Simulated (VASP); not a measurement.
# Ru (P-3m1) in VASP: single point with PBEsol

Aim: the single point of Ru with PBEsol.

All numbers are computed with VASP 6.6.1; they aren't measurements. Logs are shortened: lines on timing, memory, paths and dates and some standing lists are left out, and cuts for length are marked.

**1. The cell of the first run**

It takes space group P-3m1 (No. 164, trigonal). The conventional cell has a = 2.684 Å, b = 2.684 Å, c = 23.529 Å, α = 90.00°, β = 90.00°, γ = 120.00°. Ru (site symmetry 3m) has 12 Ru at 2.62 to 2.68 Å within 3.5 Å. Ru (site symmetry 3m) has 12 Ru at 2.62 to 2.68 Å within 3.5 Å. Ru (site symmetry 3m) has 12 Ru at 2.62 to 2.68 Å within 3.4 Å. Ru (site symmetry 3m) has 12 Ru at 2.62 to 2.68 Å within 3.4 Å. Within 3.5 Å of Ru (site symmetry -3m) lie 12 Ru at 2.66 to 2.68 Å. Ru (site symmetry 3m) has 12 Ru at 2.63 to 2.71 Å within 3.5 Å.

**2. Single point, PBEsol**

INCAR reads:

```
SYSTEM = Ru
ALGO     = Fast           ! electronic algorithm
EDIFF    = 1E-6           ! SCF threshold, eV
ENCUT    = 520            ! plane-wave cutoff, eV
GGA      = PS             ! functional
ISIF     = 2              ! what is computed and relaxed
ISMEAR   = 0              ! smearing method
LASPH    = .True.         ! aspherical terms in the spheres
LCHARG   = .False.        ! write CHGCAR
LREAL    = .False.        ! projectors in reciprocal space
LWAVE    = .False.        ! write WAVECAR
NBANDS   = 88             ! bands
NELM     = 80             ! most SCF steps
PREC     = Accurate       ! precision mode
SIGMA    = 0.1            ! smearing width, eV
```

KPOINTS reads:

```
k-points
0
Gamma
  18 18 2
  0 0 0
```

POSCAR reads:

```
Ru
1.0
    2.6838730799      0.0000000000      0.0000000000
   -1.3419365399      2.3243022677      0.0000000000
    0.0000000000      0.0000000000     23.5286366488
Ru
11
Direct
    0.0000000000      0.0000000000      0.0012684607
    0.3333333333      0.6666666667      0.0912068773
    0.0000000000      0.0000000000      0.1821264910
    0.3333333333      0.6666666667      0.2716619087
    0.0000000000      0.0000000000      0.3636363636
    0.6666666667      0.3333333333      0.4556108186
    0.0000000000      0.0000000000      0.5451462363
    0.6666666667      0.3333333333      0.6360658500
    0.0000000000      0.0000000000      0.7260042666
    0.6666666667      0.3333333333      0.8164012783
    0.3333333333      0.6666666667      0.9108714490
```

Potentials or basis: VASP PAW PBE potentials, release 64 (Ru_pv).

Run with:

```sh
> cat potpaw_PBE.64/Ru_pv/POTCAR > POTCAR
> mpirun -np 1 vasp_std > vasp.out
```

OUTCAR:

```text
SYSTEM = Ru
   EDIFF = 1E-6
   ENCUT = 520
   GGA = PS
   ISIF = 2
   ISMEAR = 0
   LASPH = .True.
   LREAL = .False.
   NELM = 80
   PREC = Accurate

 ion  position               nearest neighbor table
   1  0.000  0.000  0.001-   2 2.62   2 2.62   2 2.62  11 2.63  11 2.63  11 2.63
   2  0.333  0.667  0.091-   1 2.62   1 2.62   1 2.62   3 2.64   3 2.64   3 2.64
   3  0.000  0.000  0.182-   4 2.62   4 2.62   4 2.62   2 2.64   2 2.64   2 2.64
   4  0.333  0.667  0.272-   3 2.62   3 2.62   3 2.62   5 2.66   5 2.66   5 2.66
   5  0.000  0.000  0.364-   4 2.66   4 2.66   4 2.66   6 2.66   6 2.66   6 2.66
   6  0.667  0.333  0.456-   7 2.62   7 2.62   7 2.62   5 2.66   5 2.66   5 2.66
   7  0.000  0.000  0.545-   6 2.62   6 2.62   6 2.62   8 2.64   8 2.64   8 2.64
   8  0.667  0.333  0.636-   9 2.62   9 2.62   9 2.62   7 2.64   7 2.64   7 2.64
   9  0.000  0.000  0.726-   8 2.62   8 2.62   8 2.62  10 2.63  10 2.63  10 2.63
  10  0.667  0.333  0.816-   9 2.63   9 2.63   9 2.63  11 2.71  11 2.71  11 2.71
  11  0.333  0.667  0.911-   1 2.63   1 2.63   1 2.63  10 2.71  10 2.71  10 2.71

  LATTYP: Found a hexagonal cell.
 ALAT       =     2.6838730799
 C/A-ratio  =     8.7666726214

  Lattice vectors:

 A1 = (   2.6838730799,   0.0000000000,   0.0000000000)
 A2 = (  -1.3419365399,   2.3243022677,   0.0000000000)
 A3 = (   0.0000000000,   0.0000000000,  23.5286366488)

Analysis of symmetry for initial positions (statically):
=====================================================================
 Subroutine PRICEL returns:
 Original cell was already a primitive cell.

 Routine SETGRP: Setting up the symmetry group for a
 hexagonal supercell.

 Subroutine GETGRP returns: Found 12 space group operations
 (whereof  6 operations were pure point group operations)
 out of a pool of 24 trial point group operations.

The static configuration has the point symmetry C_3v.
 The point group associated with its full space group is D_3d.

Analysis of symmetry for dynamics (positions and initial velocities):
=====================================================================
 Subroutine PRICEL returns:
 Original cell was already a primitive cell.

 Routine SETGRP: Setting up the symmetry group for a
 hexagonal supercell.

 Subroutine GETGRP returns: Found 12 space group operations
 (whereof  6 operations were pure point group operations)
 out of a pool of 24 trial point group operations.

The dynamic configuration has the point symmetry C_3v.
 The point group associated with its full space group is D_3d.

 Subroutine INISYM returns: Found 12 space group operations
 (whereof  6 operations are pure point group operations),
 and found     1 'primitive' translations

----------------------------------------------------------------------------------------

                                     Primitive cell

  volume of cell :     146.7747

  direct lattice vectors                    reciprocal lattice vectors
     2.683873080  0.000000000  0.000000000     0.372595861  0.215118320  0.000000000
    -1.341936540  2.324302268  0.000000000     0.000000000  0.430236641  0.000000000
     0.000000000  0.000000000 23.528636649     0.000000000  0.000000000  0.042501400

  length of vectors
     2.683873080  2.683873080 23.528636649     0.430236641  0.430236641  0.042501400

  position of ions in fractional coordinates (direct lattice)
     0.000000000  0.000000000  0.001268461
     0.333333333  0.666666667  0.091206877
     0.000000000  0.000000000  0.182126491
     0.333333333  0.666666667  0.271661909
     0.000000000  0.000000000  0.363636364
     0.666666667  0.333333333  0.455610819
     0.000000000  0.000000000  0.545146236
     0.666666667  0.333333333  0.636065850
     0.000000000  0.000000000  0.726004267
     0.666666667  0.333333333  0.816401278
     0.333333333  0.666666667  0.910871449

  ion indices of the primitive-cell ions
   primitive index   ion index
                 1           1
                 2           2
                 3           3
                 4           4
                 5           5
                 6           6
                 7           7
                 8           8
                 9           9
                10          10
                11          11

----------------------------------------------------------------------------------------

 KPOINTS: k-points

Automatic generation of k-mesh.
 Grid dimensions read from file:
 generate k-points for:   18   18    2

 Generating k-lattice:

  Cartesian coordinates                     Fractional coordinates (reciprocal lattice)
     0.020699770  0.011951018  0.000000000     0.055555556  0.000000000  0.000000000
     0.000000000  0.023902036  0.000000000     0.000000000  0.055555556  0.000000000
     0.000000000  0.000000000  0.021250700     0.000000000  0.000000000  0.500000000

  Length of vectors
     0.023902036  0.023902036  0.021250700

  Shift w.r.t. Gamma in fractional coordinates (k-lattice)
     0.000000000  0.000000000  0.000000000

 Subroutine IBZKPT returns following result:
 ===========================================

 Found     74 irreducible k-points:

 Following reciprocal coordinates:
            Coordinates               Weight
  0.000000  0.000000  0.000000      1.000000
  0.055556 -0.000000  0.000000      6.000000
  0.111111 -0.000000  0.000000      6.000000
  0.166667 -0.000000  0.000000      6.000000
  0.222222 -0.000000  0.000000      6.000000
  0.277778 -0.000000  0.000000      6.000000
[... 16 lines left out ...]
  0.333333  0.111111  0.000000     12.000000
  0.388889  0.111111  0.000000     12.000000
 [... further k-points ...]
   k-points           NKPTS =     74   k-points in BZ     NKDIM =     74   number of bands    NBANDS=     88
   number of dos      NEDOS =    301   number of ions     NIONS =     11
   total plane-waves  NPLWV =  72000
   dimension x,y,z NGX =    20 NGY =   20 NGZ =  180
   dimension x,y,z NGXF=    40 NGYF=   40 NGZF=  360
   ions per type =              11
   NGX,Y,Z   is equivalent  to a cutoff of  12.39, 12.39, 12.72 a.u.
   NGXF,Y,Z  is equivalent  to a cutoff of  24.78, 24.78, 25.44 a.u.
 SYSTEM =  Ru
   PREC   = accura    normal or accurate (medium, high low for compatibility)
   ISTART =      0    job   : 0-new  1-cont  2-samecut
   ICHARG =      2    charge: 1-file 2-atom 10-const
   ISPIN  =      1    spin polarized calculation?
   LNONCOLLINEAR =      F non collinear calculations
   LSORBIT =      F    spin-orbit coupling
   LASPH  =      T    aspherical Exc in radial PAW
   ENCUT  =  520.0 eV  38.22 Ry    6.18 a.u.   4.99  4.99 43.75*2*pi/ulx,y,z
   NELM   =     80;   NELMIN=  2; NELMDL= -5     # of ELM steps
   EDIFF  = 0.1E-05   stopping-criterion for ELM
   LREAL  =      F    real-space projection
   EDIFFG = 0.1E-04   stopping-criterion for IOM
   NSW    =      0    number of steps for IOM
   IBRION =     -1    ionic relax: 0-MD 1-quasi-New 2-CG
   NFREE  =      0    steps in history (QN), initial steepest desc. (CG)
   ISIF   =      2    stress and relaxation
   ISYM   =      2    0-nonsym 1-usesym 2-fastsym
   POTIM  = 0.5000    time-step for ionic-motion
   TEBEG  =    0.0;   TEEND  =   0.0 temperature during run
   PSTRESS=    0.0 pullay stress
   NELECT =     154.0000    total number of electrons
   NUPDOWN=      -1.0000    fix difference up-down
   EMIN   =  10.00;   EMAX   =-10.00  energy-range for DOS
   EFERMI =   0.00;   METHOD = LEGACY
   ISMEAR =     0;   SIGMA  =   0.10  broadening in eV -4-tet -1-fermi 0-gaus
   EFERMI_NEDOS =   21; number of points for ismear=-14 and -15
   IALGO  =     68    algorithm
   IMIX   =      4    mixing-type and parameters
     AMIX     =   0.40;   BMIX     =  1.00
     AMIX_MAG =   1.60;   BMIX_MAG =  1.00
  volume/ion in A,a.u.               =      13.34        90.04
  Fermi-wavevector in a.u.,A,eV,Ry     =   1.663533  3.143621 37.651952  2.767340
  Thomas-Fermi vector in A             =   2.750233
   LORBIT       =      0    0 simple, 1 ext, 2 COOP (PROOUT), +10 PAW based schemes
   GGA     = PS    functional components
   LHFCALC =     F    Hartree Fock is set to
   AEXX    =    0.0000 exact exchange contribution
   IVDW    =     0    specifies the selected vdW correction
   LEPSILON=     F    determine dielectric tensor
   LRPA    =     F    only Hartree local field effects (RPA)
 non-spin polarized calculation
 RMM-DIIS sequential band-by-band and
 Gauss-broadening in eV      SIGMA  =   0.10
  energy-cutoff  :      520.00
  volume of cell :      146.77
 maximum number of plane-waves:      4011
 NGX is ok and might be reduce to    20

 number of electron     153.9999981 magnetization

 Free energy of the ion-electron system (eV)
  ---------------------------------------------------
  ext. energy  EPLUGINS =         0.00000000
  ---------------------------------------------------
  free energy    TOTEN  =      -111.50252322 eV

  energy without entropy =     -111.45326642  energy(sigma->0) =     -111.47789482

 E-fermi :  13.0065     XC(G=0): -14.3877

 val. band max:       13.0062089119   @ k =   0.3333  -0.0000   0.5000
 cond. band min:      13.0069253757   @ k =   0.5000  -0.0000   0.5000
 fundamental gap:      0.0007164638
 Fermi energy:        13.0065478361

 k-point     1 :       0.0000    0.0000    0.0000
  band No.  band energies     occupation
      1     -30.6387      2.00000
      2     -30.6269      2.00000
      3     -30.4438      2.00000
      4     -30.4195      2.00000
      5     -30.1385      2.00000
      6     -30.1154      2.00000
[... 80 lines left out ...]
     87      13.8507      0.00000
     88      13.8900      0.00000

 k-point     2 :       0.0556   -0.0000    0.0000
  band No.  band energies     occupation
      1     -30.6282      2.00000
      2     -30.6166      2.00000
      3     -30.4375      2.00000
      4     -30.4136      2.00000
      5     -30.1404      2.00000
      6     -30.1176      2.00000
[... 1991 lines left out ...]
     87      14.8280      0.00000
     88      14.9510      0.00000

 k-point    24 :       0.3889    0.1111    0.0000
  band No.  band energies     occupation
      1     -30.5349      2.00000
      2     -30.5267      2.00000
      3     -30.5265      2.00000
      4     -30.5117      2.00000
      5     -30.4595      2.00000
      6     -30.4398      2.00000
[... 80 lines left out ...]
     87      14.9459      0.00000
     88      15.0625      0.00000

 [... further k-points ...]

------------------------ aborting loop because EDIFF is reached ----------------------------------------

  FORCE on cell =-STRESS in cart. coord.  units (eV):
  Direction    XX          YY          ZZ          XY          YZ          ZX
  --------------------------------------------------------------------------------------
  -------------------------------------------------------------------------------------
  Total       -0.0537588     -0.0537588     -0.0257044     -0.0000000      0.0000000     -0.0000000
  in kB       -0.5868257     -0.5868257     -0.2805869     -0.0000000      0.0000000     -0.0000000
  external PRESSURE =      -0.4847461 kB  Pullay stress =       0.0000000 kB

 VOLUME and BASIS-vectors are now :
 -----------------------------------------------------------------------------
  energy-cutoff  :      520.00
  volume of cell :      146.77
      direct lattice vectors                 reciprocal lattice vectors
     2.683873080  0.000000000  0.000000000     0.372595861  0.215118320  0.000000000
    -1.341936540  2.324302268  0.000000000     0.000000000  0.430236641  0.000000000
     0.000000000  0.000000000 23.528636649     0.000000000  0.000000000  0.042501400

 POSITION                                       TOTAL-FORCE (eV/Angst)
 -----------------------------------------------------------------------------------
      0.00000      0.00000      0.02985        -0.000000     -0.000000      0.001022
     -0.00000      1.54953      2.14597         0.000000     -0.000000      0.005346
      0.00000      0.00000      4.28519        -0.000000     -0.000000     -0.009338
     -0.00000      1.54953      6.39183        -0.000000      0.000000      0.008001
      0.00000      0.00000      8.55587        -0.000000     -0.000000     -0.000000
      1.34194      0.77477     10.71990         0.000000     -0.000000     -0.008001
      0.00000      0.00000     12.82655         0.000000      0.000000      0.009338
      1.34194      0.77477     14.96576         0.000000     -0.000000     -0.005346
      0.00000      0.00000     17.08189         0.000000     -0.000000     -0.001022
      1.34194      0.77477     19.20881        -0.000000     -0.000000      0.006218
     -0.00000      1.54953     21.43156         0.000000     -0.000000     -0.006218
 -----------------------------------------------------------------------------------
    total drift:                               -0.000000     -0.000000     -0.000056

  FREE ENERGIE OF THE ION-ELECTRON SYSTEM (eV)
  ---------------------------------------------------
  free  energy   TOTEN  =      -111.5025232245 eV

  energy  without entropy=     -111.4532664212  energy(sigma->0) =     -111.47789482
```

Run time: 42 min. Hardware: 1 thread of Oxide Virtual Turin-like, shared host; peak memory 0.65 GiB.

What came out:

```
Free energy            : -111.5025 eV
Pressure               : 0.0 GPa
Largest force          : 0.009 eV/Å
Band gap on the k mesh : zero (bands 77 and 78 overlap by 3.00 eV)
```

Forces in eV/Å, atoms in the order of the input:
```
Ru   0.000  0.000  0.001
Ru   0.000  0.000  0.005
Ru   0.000  0.000 -0.009
Ru   0.000  0.000  0.008
Ru   0.000  0.000  0.000
Ru   0.000  0.000 -0.008
Ru   0.000  0.000  0.009
Ru   0.000  0.000 -0.005
Ru   0.000  0.000 -0.001
Ru   0.000  0.000  0.006
Ru   0.000  0.000 -0.006
```

Caveat: the PAW data sets were made with another functional, which shifts forces and pressure a little.
